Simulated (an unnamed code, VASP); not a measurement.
**YSbPb2O6 in VASP and in the unnamed code**

```
Y Sb Pb O
1.0
     5.11279   -2.92876    0.00378
     5.11279    2.92876    0.00378
    -3.25865    0.00000    9.65269
Y Sb Pb O
2 2 4 12
Direct
  0.74710 0.25290 0.25000
  0.25290 0.74710 0.75000
  0.00000 0.50000 0.00000
  0.50000 0.00000 0.50000
  0.34608 0.91892 0.12737
  0.08108 0.65392 0.37263
  0.65392 0.08108 0.87263
  0.91892 0.34608 0.62737
  0.89681 0.30465 0.08506
  0.69535 0.10319 0.41494
  0.10319 0.69535 0.91494
  0.30465 0.89681 0.58506
  0.11258 0.18558 0.84997
  0.81442 0.88742 0.65003
  0.88742 0.81442 0.15003
  0.18558 0.11258 0.34997
  0.32859 0.35778 0.61554
  0.64222 0.67141 0.88446
  0.67141 0.64222 0.38446
  0.35778 0.32859 0.11554
```

Alike in both runs: functional r2SCAN; k mesh 4 × 4 × 2; occupations fermi-dirac, width 0.02 eV; no spin polarisation.

The unnamed code relaxed the structure, and its values are those at the end. VASP's run is a single point on that final structure, the one shown.

|  | VASP | unnamed code |
| --- | --- | --- |
| version | VASP 6.6.1 | unnamed code |
| potentials or method | VASP PAW PBE potentials, release 64 (Y_sv, Sb, Pb_d, O) | PAW plane waves |
| plane-wave cutoff (eV) | 520 | 500 |
| valence electrons in the cell | 160 | 180 |

The unnamed code gave:

| Quantity | Value |
| --- | --- |
| gap on the k mesh at the Fermi level (eV) | 3.31 |
| pressure (GPa) | 0.0 |
| rms of the force components (eV/Å) | 0.002 |

Q: Which values does VASP return?

A: gap on the k mesh at the Fermi level (eV): 3.30; pressure (GPa): 0.2; rms of the force components (eV/Å): 0.021.

VASP's potentials were made for PBE, not for r2SCAN. With one functional, cell and mesh, what is left measures potentials, basis and numerics. VASP's potentials hold 160 valence electrons a cell and the unnamed code's 180, so a difference there can come from the potentials and not from the codes.

Neither program's run includes spin-orbit coupling.

Run times:

- unnamed code: 58 s of wall time on 6 threads of an Intel Xeon Platinum 8488C (Sapphire Rapids), started by `dft run input.yaml --threads 6 --pin off --max-ram 14336MiB --backend cpu --events-out ev --progress --plain --runs-dir out`.

Each run was timed once on a shared host, so it is rough. The unnamed code's time covers its whole relaxation, of 6 steps. The unnamed code was a development build. These times show the scale of the cost.
